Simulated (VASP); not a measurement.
Here is a VASP 6.6.1 calculation.

File INCAR:

```
SYSTEM = Sc3As
PREC = Accurate ; ENCUT = 520
EDIFF = 1E-6 ; ISMEAR = 0
SIGMA = 0.1 ; LREAL = .FALSE.
LASPH = .TRUE. ; NELM = 80
ALGO = Fast ; ISIF = 2
LWAVE = .FALSE. ; LCHARG = .FALSE.
GGA = PE ; NBANDS = 27
```

File KPOINTS:

```
Automatic mesh
0
G
  6 6 6
  0 0 0
```

File POSCAR:

```
Sc3As
1.0
   -1.9278696861      2.1938772651      4.9321756932
    1.9278696861     -2.1938772651      4.9321756932
    1.9278696861      2.1938772651     -4.9321756932
Sc As
3 1
Direct
    0.2739846372      0.7739846372      0.5000000000
    0.7260153628      0.2260153628      0.5000000000
    0.0000000000      0.0000000000      0.0000000000
    0.5000000000      0.5000000000      0.0000000000
```

Potentials or basis: VASP PAW PBE potentials, release 64 (Sc_sv, As).

Launch:

```sh
$ cat potpaw_PBE.64/Sc_sv/POTCAR potpaw_PBE.64/As/POTCAR > POTCAR
$ mpirun -np 1 vasp_std > vasp.out
```

Problem. Estimate the pressure.

Solution. 0.3 GPa.

Problem. Predict the band gap on the k mesh.

Solution. Zero (bands 19 and 20 overlap by 0.98 eV).

Problem. Estimate the largest force.

Solution. 0.226 eV/Å.

Stress tensor (GPa, compression positive):
```
-1.21  0.00  0.00
 0.00  1.84  0.00
 0.00  0.00  0.19
```

Run time: the PBE single point behind this (4 atoms in its input) took 3 min (wall time) on one MPI rank of Intel Xeon Platinum 8488C (Sapphire Rapids). The host was shared with other jobs.
